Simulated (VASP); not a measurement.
A run of VASP 6.6.1 is set up as follows.

POSCAR

```
Br
1.0
    3.8405225138      0.0000000000      0.0000000000
   -1.9202612569      3.3259900607      0.0000000000
    0.0000000000      0.0000000000      4.3451738724
Br
2
Direct
    0.3333333333      0.6666666667      0.2500000000
    0.6666666667      0.3333333333      0.7500000000
```

The input INCAR.step1:

```
  PREC = Accurate
  ENCUT = 550
  ISMEAR = -1
  SIGMA = 0.02
  LREAL = F
  LASPH = T
  NELM = 120
  NBANDS = 14
  GGA = PE
  ALGO = Normal
  EDIFF = 1E-5
  LWAVE = T
  LCHARG = F
  GGA_COMPAT = F
```

The input INCAR.step2:

```
  PREC = Accurate
  ENCUT = 550
  EDIFF = 1E-6
  ISMEAR = -1
  SIGMA = 0.02
  LREAL = F
  LASPH = T
  NELM = 120
  ALGO = Normal
  ISIF = 2
  LWAVE = F
  LCHARG = T
  METAGGA = R2SCAN
  LMIXTAU = T
  LELF = T
  LVHAR = T
  NBANDS = 14
  ISTART = 1
  GGA_COMPAT = F
```

Contents of KPOINTS:

```
regular mesh
0
Gamma
  7 7 6
```

Potentials or basis: VASP PAW PBE potentials, release 64 (Br).

Command:

```console
$ cat potpaw_PBE.64/Br/POTCAR > POTCAR
$ cp INCAR.step1 INCAR
$ mpirun -np 1 vasp_std > vasp.out
$ cp INCAR.step2 INCAR
$ mpirun -np 1 vasp_std > vasp.out
```

(1) What does it give for the pressure?

(2) Estimate the band gap on the k mesh.

Answers

(1) 0.0 GPa.

(2) zero (bands 7 and 8 overlap by 1.91 eV).

Caveat: the PAW data sets were made with another functional, which shifts forces and pressure a little.

The r2SCAN single point behind this (2 atoms in its input) took 2.1 min on one MPI rank of Intel Xeon 8481C. The host was shared, so the time is rough.
